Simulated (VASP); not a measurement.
# Cd3SeS2 (P6_3mc) in VASP: further runs

The runs below take Cd3SeS2 through relaxation of cell and atoms, single point, with PBE.

All numbers are computed with VASP 6.6.1; they aren't measurements. Logs are shortened: lines on timing, memory, paths and dates and some standing lists are left out, and cuts for length are marked.

## (1) The cell of the first run

It takes space group P6_3mc (No. 186, hexagonal). The conventional cell has a = 4.190 Å, b = 4.190 Å, c = 20.490 Å, α = 90.00°, β = 90.00°, γ = 120.00°. Within 3.4 Å of Cd (site symmetry 3m) lie 1 Se at 2.56 Å and 3 S at 2.57 Å. Cd (site symmetry 3m) has 1 S at 2.56 Å and 3 Se at 2.57 Å within 3.4 Å. Within 3.4 Å of Cd (site symmetry 3m) lie 4 S at 2.56 to 2.57 Å. Within 3.4 Å of Se (site symmetry 3m) lie 4 Cd at 2.56 to 2.57 Å. Within 3.4 Å of S (site symmetry 3m) lie 4 Cd at 2.56 to 2.57 Å. Within 3.4 Å of S (site symmetry 3m) lie 4 Cd at 2.56 to 2.57 Å.

## (2) Relaxation of cell and atoms, PBE

INCAR reads:

```
PREC = Accurate ; ENCUT = 600
EDIFF = 1E-6 ; ISMEAR = 0
SIGMA = 0.15 ; LREAL = F
LASPH = T ; NELM = 100
ALGO = Normal ; ISIF = 3
LWAVE = F ; LCHARG = F
GGA = PE ; IBRION = 2
NSW = 36 ; EDIFFG = -0.08
```

KPOINTS reads:

```
Automatic mesh
0
Gamma
  3 3 1
```

POSCAR reads:

```
Cd3SeS2
1.0
    4.1900000000      0.0000000000      0.0000000000
   -2.0950000000      3.6286464400      0.0000000000
    0.0000000000      0.0000000000     20.4900000000
Cd Se S
6 2 4
Direct
    0.6666666700      0.3333333300      0.5000000000
    0.6666666700      0.3333333300      0.1666700000
    0.3333333300      0.6666666700      0.3333300000
    0.3333333300      0.6666666700      0.0000000000
    0.6666666700      0.3333333300      0.8333300000
    0.3333333300      0.6666666700      0.6666700000
    0.6666666700      0.3333333300      0.6250000000
    0.3333333300      0.6666666700      0.1250000000
    0.6666666700      0.3333333300      0.2916700000
    0.3333333300      0.6666666700      0.4583300000
    0.6666666700      0.3333333300      0.9583300000
    0.3333333300      0.6666666700      0.7916700000
```

Potentials or basis: VASP PAW PBE potentials, release 64 (Cd, Se, S).

Started as:

```console
$ cat potpaw_PBE.64/Cd/POTCAR potpaw_PBE.64/Se/POTCAR potpaw_PBE.64/S/POTCAR > POTCAR
$ mpirun -np 1 vasp_std > vasp.out
```

OUTCAR:

```text
PREC = Accurate
   ENCUT = 600
   EDIFF = 1E-6
   ISMEAR = 0
   LREAL = F
   LASPH = T
   NELM = 100
   ISIF = 3
   GGA = PE
   IBRION = 2
   NSW = 36
   EDIFFG = -0.08

 ion  position               nearest neighbor table
   1  0.667  0.333  0.500-   7 2.56  10 2.57  10 2.57  10 2.57
   2  0.667  0.333  0.167-   9 2.56   8 2.57   8 2.57   8 2.57
   3  0.333  0.667  0.333-  10 2.56   9 2.57   9 2.57   9 2.57
   4  0.333  0.667  0.000-   8 2.56  11 2.57  11 2.57  11 2.57
   5  0.667  0.333  0.833-  11 2.56  12 2.57  12 2.57  12 2.57
   6  0.333  0.667  0.667-  12 2.56   7 2.57   7 2.57   7 2.57
   7  0.667  0.333  0.625-   1 2.56   6 2.57   6 2.57   6 2.57
   8  0.333  0.667  0.125-   4 2.56   2 2.57   2 2.57   2 2.57
   9  0.667  0.333  0.292-   2 2.56   3 2.57   3 2.57   3 2.57
  10  0.333  0.667  0.458-   3 2.56   1 2.57   1 2.57   1 2.57
  11  0.667  0.333  0.958-   5 2.56   4 2.57   4 2.57   4 2.57
  12  0.333  0.667  0.792-   6 2.56   5 2.57   5 2.57   5 2.57

  LATTYP: Found a hexagonal cell.
 ALAT       =     4.1900000000
 C/A-ratio  =     4.8902147971

  Lattice vectors:

 A1 = (   4.1900000000,   0.0000000000,   0.0000000000)
 A2 = (  -2.0950000000,   3.6286464400,   0.0000000000)
 A3 = (   0.0000000000,   0.0000000000,  20.4900000000)

Analysis of symmetry for initial positions (statically):
=====================================================================
 Subroutine PRICEL returns:
 Original cell was already a primitive cell.

 Routine SETGRP: Setting up the symmetry group for a
 hexagonal supercell.

 Subroutine GETGRP returns: Found 12 space group operations
 (whereof  6 operations were pure point group operations)
 out of a pool of 24 trial point group operations.

The static configuration has the point symmetry C_3v.
 The point group associated with its full space group is C_6v.

Analysis of symmetry for dynamics (positions and initial velocities):
=====================================================================
 Subroutine PRICEL returns:
 Original cell was already a primitive cell.

 Routine SETGRP: Setting up the symmetry group for a
 hexagonal supercell.

 Subroutine GETGRP returns: Found 12 space group operations
 (whereof  6 operations were pure point group operations)
 out of a pool of 24 trial point group operations.

The dynamic configuration has the point symmetry C_3v.
 The point group associated with its full space group is C_6v.

 Subroutine INISYM returns: Found 12 space group operations
 (whereof  6 operations are pure point group operations),
 and found     1 'primitive' translations

----------------------------------------------------------------------------------------

                                     Primitive cell

  volume of cell :     311.5305

  direct lattice vectors                    reciprocal lattice vectors
     4.190000000  0.000000000  0.000000000     0.238663484  0.137792427  0.000000000
    -2.095000000  3.628646440  0.000000000     0.000000000  0.275584854  0.000000000
     0.000000000  0.000000000 20.490000000     0.000000000  0.000000000  0.048804295

  length of vectors
     4.190000000  4.189999998 20.490000000     0.275584854  0.275584854  0.048804295

  position of ions in fractional coordinates (direct lattice)
     0.666666670  0.333333330  0.500000000
     0.666666670  0.333333330  0.166670000
     0.333333330  0.666666670  0.333330000
     0.333333330  0.666666670  0.000000000
     0.666666670  0.333333330  0.833330000
     0.333333330  0.666666670  0.666670000
     0.666666670  0.333333330  0.625000000
     0.333333330  0.666666670  0.125000000
     0.666666670  0.333333330  0.291670000
     0.333333330  0.666666670  0.458330000
     0.666666670  0.333333330  0.958330000
     0.333333330  0.666666670  0.791670000

  ion indices of the primitive-cell ions
   primitive index   ion index
                 1           1
                 2           2
                 3           3
                 4           4
                 5           5
                 6           6
                 7           7
                 8           8
                 9           9
                10          10
                11          11
                12          12

----------------------------------------------------------------------------------------

 KPOINTS: Automatic mesh

Automatic generation of k-mesh.
 Grid dimensions read from file:
 generate k-points for:    3    3    1

 Generating k-lattice:

  Cartesian coordinates                     Fractional coordinates (reciprocal lattice)
     0.079554495  0.045930809  0.000000000     0.333333333  0.000000000  0.000000000
     0.000000000  0.091861618  0.000000000     0.000000000  0.333333333  0.000000000
     0.000000000  0.000000000  0.048804295     0.000000000  0.000000000  1.000000000

  Length of vectors
     0.091861618  0.091861618  0.048804295

  Shift w.r.t. Gamma in fractional coordinates (k-lattice)
     0.000000000  0.000000000  0.000000000

 Subroutine IBZKPT returns following result:
 ===========================================

 Found      3 irreducible k-points:

 Following reciprocal coordinates:
            Coordinates               Weight
  0.000000  0.000000  0.000000      1.000000
  0.333333  0.000000  0.000000      6.000000
  0.333333  0.333333  0.000000      2.000000
   k-points           NKPTS =      3   k-points in BZ     NKDIM =      3   number of bands    NBANDS=     64
   number of dos      NEDOS =    301   number of ions     NIONS =     12
   total plane-waves  NPLWV = 217728
   dimension x,y,z NGX =    36 NGY =   36 NGZ =  168
   dimension x,y,z NGXF=    72 NGYF=   72 NGZF=  336
   ions per type =               6   2   4
   NGX,Y,Z   is equivalent  to a cutoff of  14.28, 14.28, 13.63 a.u.
   NGXF,Y,Z  is equivalent  to a cutoff of  28.57, 28.57, 27.26 a.u.
 SYSTEM =  unknown system
   PREC   = accura    normal or accurate (medium, high low for compatibility)
   ISTART =      0    job   : 0-new  1-cont  2-samecut
   ICHARG =      2    charge: 1-file 2-atom 10-const
   ISPIN  =      1    spin polarized calculation?
   LNONCOLLINEAR =      F non collinear calculations
   LSORBIT =      F    spin-orbit coupling
   LASPH  =      T    aspherical Exc in radial PAW
   ENCUT  =  600.0 eV  44.10 Ry    6.64 a.u.   8.37  8.37 40.92*2*pi/ulx,y,z
   NELM   =    100;   NELMIN=  2; NELMDL= -5     # of ELM steps
   EDIFF  = 0.1E-05   stopping-criterion for ELM
   LREAL  =      F    real-space projection
   EDIFFG = -.8E-01   stopping-criterion for IOM
   NSW    =     36    number of steps for IOM
   IBRION =      2    ionic relax: 0-MD 1-quasi-New 2-CG
   NFREE  =      1    steps in history (QN), initial steepest desc. (CG)
   ISIF   =      3    stress and relaxation
   ISYM   =      2    0-nonsym 1-usesym 2-fastsym
   POTIM  = 0.5000    time-step for ionic-motion
   TEBEG  =    0.0;   TEEND  =   0.0 temperature during run
   PSTRESS=    0.0 pullay stress
   NELECT =     108.0000    total number of electrons
   NUPDOWN=      -1.0000    fix difference up-down
   EMIN   =  10.00;   EMAX   =-10.00  energy-range for DOS
   EFERMI =   0.00;   METHOD = LEGACY
   ISMEAR =     0;   SIGMA  =   0.15  broadening in eV -4-tet -1-fermi 0-gaus
   EFERMI_NEDOS =   21; number of points for ismear=-14 and -15
   IALGO  =     38    algorithm
   IMIX   =      4    mixing-type and parameters
     AMIX     =   0.40;   BMIX     =  1.00
     AMIX_MAG =   1.60;   BMIX_MAG =  1.00
  volume/ion in A,a.u.               =      25.96       175.19
  Fermi-wavevector in a.u.,A,eV,Ry     =   1.150048  2.173275 17.995199  1.322610
  Thomas-Fermi vector in A             =   2.286714
   LORBIT       =      0    0 simple, 1 ext, 2 COOP (PROOUT), +10 PAW based schemes
   GGA     = PE    functional components
   LHFCALC =     F    Hartree Fock is set to
   AEXX    =    0.0000 exact exchange contribution
   IVDW    =     0    specifies the selected vdW correction
   LEPSILON=     F    determine dielectric tensor
   LRPA    =     F    only Hartree local field effects (RPA)
 conjugate gradient relaxation of ions
 non-spin polarized calculation
 Gauss-broadening in eV      SIGMA  =   0.15
  energy-cutoff  :      600.00
  volume of cell :      311.53
 maximum number of plane-waves:     10467
 NGX is ok and might be reduce to    36

--------------------------------------- Ionic step        1  -------------------------------------------

 number of electron     108.0000010 magnetization

 Free energy of the ion-electron system (eV)
  ---------------------------------------------------
  ext. energy  EPLUGINS =         0.00000000
  ---------------------------------------------------
  free energy    TOTEN  =       -34.69623851 eV

  energy without entropy =      -34.69623773  energy(sigma->0) =      -34.69623812

------------------------ aborting loop because EDIFF is reached ----------------------------------------

  FORCE on cell =-STRESS in cart. coord.  units (eV):
  Direction    XX          YY          ZZ          XY          YZ          ZX
  --------------------------------------------------------------------------------------
  -------------------------------------------------------------------------------------
  Total        7.4932648      7.4932648      5.9908541      0.0000000      0.0000000     -0.0000000
  in kB       38.5372774     38.5372773     30.8104960      0.0000000      0.0000000     -0.0000000
  external PRESSURE =      35.9616836 kB  Pullay stress =       0.0000000 kB
[... 261 lines left out ...]
  energy  without entropy=      -35.0218448584  energy(sigma->0) =      -35.02193095

--------------------------------------- Ionic step        7  -------------------------------------------

 number of electron     107.9999983 magnetization

 Free energy of the ion-electron system (eV)
  ---------------------------------------------------
  ext. energy  EPLUGINS =         0.00000000
  ---------------------------------------------------
  free energy    TOTEN  =       -35.02220769 eV

  energy without entropy =      -35.02202435  energy(sigma->0) =      -35.02211602

 E-fermi :   1.2346     XC(G=0):  -8.7440

 val. band max:        0.8831825838   @ k =   0.0000   0.0000   0.0000
 cond. band min:       1.5589091278   @ k =   0.0000   0.0000   0.0000
 fundamental gap:      0.6757265439
 Fermi energy:         1.2345680380

 k-point     1 :       0.0000    0.0000    0.0000
  band No.  band energies     occupation
      1     -11.3680      2.00000
      2     -11.2818      2.00000
      3     -11.2668      2.00000
      4     -11.0944      2.00000
      5     -11.0868      2.00000
      6     -11.0021      2.00000
[... 56 lines left out ...]
     63       6.9024      0.00000
     64       6.9024      0.00000

 k-point     2 :       0.3333    0.0000    0.0000
  band No.  band energies     occupation
      1     -11.1203      2.00000
      2     -11.0733      2.00000
      3     -11.0529      2.00000
      4     -10.9643      2.00000
      5     -10.9545      2.00000
      6     -10.9138      2.00000
[... 56 lines left out ...]
     63       5.9583      0.00000
     64       6.1095      0.00000

 k-point     3 :       0.3333    0.3333    0.0000
  band No.  band energies     occupation
      1     -10.9445      2.00000
      2     -10.9445      2.00000
      3     -10.9346      2.00000
      4     -10.9346      2.00000
      5     -10.9093      2.00000
      6     -10.9093      2.00000
[... 95 lines left out ...]
  FREE ENERGIE OF THE ION-ELECTRON SYSTEM (eV)
  ---------------------------------------------------
  free  energy   TOTEN  =       -35.0222076909 eV

  energy  without entropy=      -35.0220243496  energy(sigma->0) =      -35.02211602

 reached required accuracy - stopping structural energy minimisation
```

Run time: 6.9 min. Hardware: 1 thread of AMD EPYC 9R45 (Zen 5), shared host; peak memory 0.53 GiB.

Results:

```yaml
Free_energy: -35.0222 eV
Relaxed_volume: 27.60 Å³/atom
Relaxed_cell: a = 4.290 Å, b = 4.290 Å, c = 20.774 Å, α = 90.00°, β = 90.00°, γ = 120.00°
Space_group_after_relaxing_to_0.1_Å: P6_3mc (No. 186)
Energy_gained_by_relaxing: 27.2 meV/atom
Ionic_steps: 7
Pressure_after_relaxing: -0.1 GPa
Largest_force_after_relaxing: 0.069 eV/Å
Band_gap_on_the_k_mesh: 0.68 eV
```

Forces in eV/Å, atoms in the order of the input:
```
Cd   0.000  0.000  0.069
Cd   0.000  0.000 -0.030
Cd   0.000  0.000  0.002
Cd   0.000  0.000  0.069
Cd   0.000  0.000  0.002
Cd   0.000  0.000 -0.030
Se   0.000  0.000 -0.056
Se   0.000  0.000 -0.056
S    0.000  0.000  0.059
S    0.000  0.000 -0.043
S    0.000  0.000 -0.043
S    0.000  0.000  0.059
```

The path:
```csv
step,energy change (eV),largest force (eV/Å),pressure (GPa),volume (Å³)
1,0.0000,0.6274,3.60,311.53
2,-0.2477,0.3072,-1.00,338.54
3,-0.2607,0.3573,-0.25,333.23
4,-0.2861,0.2643,-0.15,332.38
5,-0.3129,0.3102,0.14,330.14
6,-0.3258,0.0883,-0.04,331.03
7,-0.3260,0.0686,-0.06,331.15
```

Final structure:
```
Cd Se S
1.0
     4.29026    0.00000    0.00000
    -2.14513    3.71548    0.00000
     0.00000    0.00000   20.77427
Cd Se S
6 2 4
Direct
  0.66667 0.33333 0.49472
  0.66667 0.33333 0.17125
  0.33333 0.66667 0.33306
  0.33333 0.66667 0.99472
  0.66667 0.33333 0.83306
  0.33333 0.66667 0.67125
  0.66667 0.33333 0.62444
  0.33333 0.66667 0.12444
  0.66667 0.33333 0.29450
  0.33333 0.66667 0.45703
  0.66667 0.33333 0.95703
  0.33333 0.66667 0.79450
```

Levels at points of the mesh, in eV from the valence-band top:
```tsv
k point	band 51	band 52	band 53	band 54	band 55	band 56	band 57	band 58
(0.00, 0.00, 0.00)	-0.04	-0.04	0.00	0.00	0.68	1.89	1.94	2.24
```

Caveat: the k points lie up to 0.56 Å⁻¹ apart in the final cell; semilocal functionals underestimate gaps, and a narrow one can read as zero; the relaxation stopped at a loose force limit of 0.08 eV/Å, so its end isn't a converged minimum.

(Part 1 of 2 ends here.)
